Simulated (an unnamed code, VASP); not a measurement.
**Two plane-wave programs on Ge**

File INCAR:

```
PREC     = Accurate       # precision mode
ENCUT    = 500            # plane-wave cutoff, eV
EDIFF    = 1E-6           # SCF threshold, eV
ISMEAR   = 0              # smearing method
SIGMA    = 0.1            # smearing width, eV
LREAL    = False          # projectors in reciprocal space
LASPH    = True           # aspherical terms in the spheres
NELM     = 120            # most SCF steps
ALGO     = Normal         # electronic algorithm
ISIF     = 2              # what is computed and relaxed
LWAVE    = False          # write WAVECAR
LCHARG   = True           # write CHGCAR
GGA      = PE             # functional
LELF     = True           # ELF
LVHAR    = True         
NBANDS   = 36             # bands
GGA_COMPAT= False
```

The input KPOINTS:

```
regular mesh
0
Gamma
  6 4 4
```

POSCAR

```
Ge
1.0
    3.8492408839      0.0000000000      0.0000000000
    0.0000000000      5.4436486860      0.0000000000
    0.0000000000      0.0000000000      4.2632841469
Ge
4
Direct
    0.0000000000      0.0000000000      0.0000000000
    0.5000000000      0.2500000000      0.0000000000
    0.5000000000      0.5000000000      0.5000042000
    0.0000000000      0.7500000000      0.5000042000
```

Input for the unnamed code:

```yaml
crystal:
  lattice:
    - [3.8492408839, 0.0, 0.0]
    - [0.0, 5.443648686, 0.0]
    - [0.0, 0.0, 4.2632841469]
  atoms:
    - { symbol: Ge, position: [0.0, 0.0, 0.0] }
    - { symbol: Ge, position: [0.5, 0.25, 0.0] }
    - { symbol: Ge, position: [0.5, 0.5, 0.5000042] }
    - { symbol: Ge, position: [0.0, 0.75, 0.5000042] }
basis:
  ecutwfc: 420
kpoints:
  mp_grid: { grid: [6, 4, 4] }
hamiltonian:
  xc: pbe
  pseudopotentials: { kind: paw, paw: { folder: soft_1 } }
scf:
  occupations: { method: gaussian, width: 0.1 }
output:
  forces: true
  stress: true
  eigenvalues: true
```

Alike in both runs: task single point; functional PBE; k mesh 6 × 4 × 4; occupations gaussian, width 0.1 eV; no spin polarisation.

```csv
,VASP,unnamed code
version,VASP 6.6.1,unnamed code
potentials or method,"VASP PAW PBE potentials, release 64 (Ge_d)","scalar-relativistic, plane waves, PAW"
plane-wave cutoff (eV),500,420
valence electrons in the cell,56,56
```

|  | VASP | unnamed code | unnamed code less VASP |
| --- | --- | --- | --- |
| gap on the k mesh at the Fermi level (eV) | none | none | - |
| pressure (GPa) | 5.8 | 5.9 | +0.14 |
| traceless stress, the component that is largest in VASP (GPa) | -9.18 | -9.18 | -0.004 |
| rms of the force components (eV/Å) | 0.634 | 0.637 | +0.0034 |

Atom by atom the forces differ by 0.003 eV/Å (rms over components). A gap of «none» marks a metal or a gap that the smearing closes. With one functional, cell and mesh, what is left measures potentials, basis and numerics. The unnamed code's warnings: structure snapped to symmetry.

The k mesh is coarse, so the values compare programs but aren't converged.

Time and hardware:

- unnamed code: 2.5 s of wall time on 4 threads of an AMD EPYC 7R43 (Zen 3), started by `dft run input.yaml --threads 4 --pin off --max-ram 10240MiB --backend cpu --events-out ev --progress --plain --runs-dir out`.

Each time is that of a single run on a shared host, so it is rough. A run may also have computed things that aren't shown. The unnamed code was a development build. These times show the scale of the cost.
